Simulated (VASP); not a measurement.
# AlGa14As16 (a cell with a defect): single point with PBE

AlGa14As16 (a cell with a defect):

```xyz
31
Lattice="-5.6650 5.6650 -5.6650 5.6650 5.6650 5.6650 5.6650 -5.6650 -5.6650" Properties=species:S:1:pos:R:3 pbc="T T T"
Al    1.3914   -0.6306   -1.3871
Ga    5.4787   -2.8265   -2.8650
Ga    5.5882   -0.0203   -0.1174
Ga    5.5538    2.7155    2.7357
Ga    2.8616   -2.8303   -5.4808
Ga    2.8255    2.9535    0.0155
Ga    2.8842    5.6490    2.9711
Ga    0.1199   -0.0212   -5.5897
Ga   -0.0155    2.9537   -2.8258
Ga   -0.0840    5.7777    0.0830
Ga    5.6072    2.8349   -2.9915
Ga   -2.7363    2.7095   -5.5520
Ga   -2.9691    5.6500   -2.8841
Ga    2.9915    2.8319   -5.6106
Ga    2.8923    5.7790   -2.8939
As    4.4223   -4.3882   -4.4232
As    3.9948   -1.3853   -1.4271
As    4.1507    1.3493    1.3381
As    4.4712    4.2734    4.2786
As    1.4322   -1.3823   -3.9968
As    1.4055    1.7209   -1.4041
As    1.3873    4.3251    1.5103
As    7.0684    1.5140   -1.4048
As   -1.3366    1.3464   -4.1497
As   -1.5105    4.3239   -1.3870
As    4.0505    1.2736   -4.0513
As    4.3181    4.3245   -1.4222
As   -4.2756    4.2711   -4.4694
As    1.4029    1.5152   -7.0714
As    1.4224    4.3230   -4.3193
As    1.4037    7.0624   -1.4053
```

```json
{
 "Program": "VASP 6.6.1",
 "Task": "single point",
 "Functional": "PBE",
 "Potentials or basis": "VASP PAW PBE potentials, release 64 (Al, Ga_d, As)",
 "Cutoff": "400 eV",
 "k mesh": "2 × 2 × 2, shifted",
 "Occupations": "fermi-dirac, width 0.01 eV",
 "Spin": "no spin polarisation"
}
```

| Property | Result |
| --- | --- |
| Largest force | 0.196 eV/Å |

Forces in eV/Å, atoms in the order of the input:
```
Al  -0.004 -0.067  0.000
Ga  -0.034 -0.010  0.023
Ga   0.008 -0.017 -0.010
Ga  -0.001 -0.065 -0.001
Ga  -0.015 -0.001  0.032
Ga   0.080  0.095  0.094
Ga  -0.001 -0.016  0.009
Ga   0.005 -0.011 -0.006
Ga  -0.087  0.086 -0.073
Ga  -0.026  0.033  0.028
Ga   0.017 -0.013 -0.037
Ga  -0.002 -0.062  0.002
Ga  -0.013 -0.018  0.003
Ga   0.033 -0.002 -0.012
Ga   0.028  0.031 -0.025
As   0.098 -0.139 -0.098
As   0.077  0.101 -0.131
As  -0.002 -0.029 -0.010
As  -0.069  0.109  0.132
As   0.124  0.097 -0.067
As  -0.001 -0.169 -0.019
As  -0.011 -0.015 -0.021
As  -0.005  0.058  0.008
As   0.012 -0.033  0.008
As   0.015 -0.017  0.011
As  -0.098 -0.132  0.099
As  -0.020 -0.005 -0.018
As  -0.126  0.110  0.064
As  -0.004  0.054  0.004
As   0.021 -0.009  0.016
As   0.004  0.053 -0.003
```

Levels at points of the mesh, in eV from the Fermi level:
```tsv
k point	band 131	band 132	band 133	band 134	band 135	band 136	band 137	band 138
(0.25, 0.25, 0.25)	-1.01	-0.95	-0.92	-0.23	0.23	0.64	0.74	0.89
```

Run time: 16 min on 1 thread of Intel(R) Xeon(R) Platinum 8259CL CPU @ 2.50GHz (Skylake/Cascade Lake) (shared host), peak memory 0.66 GiB.

Caveat: the cell carries a net charge on a neutralising background, which shifts energy and pressure; the cell is charged against a uniform background, so pressure and absolute levels hang on convention.
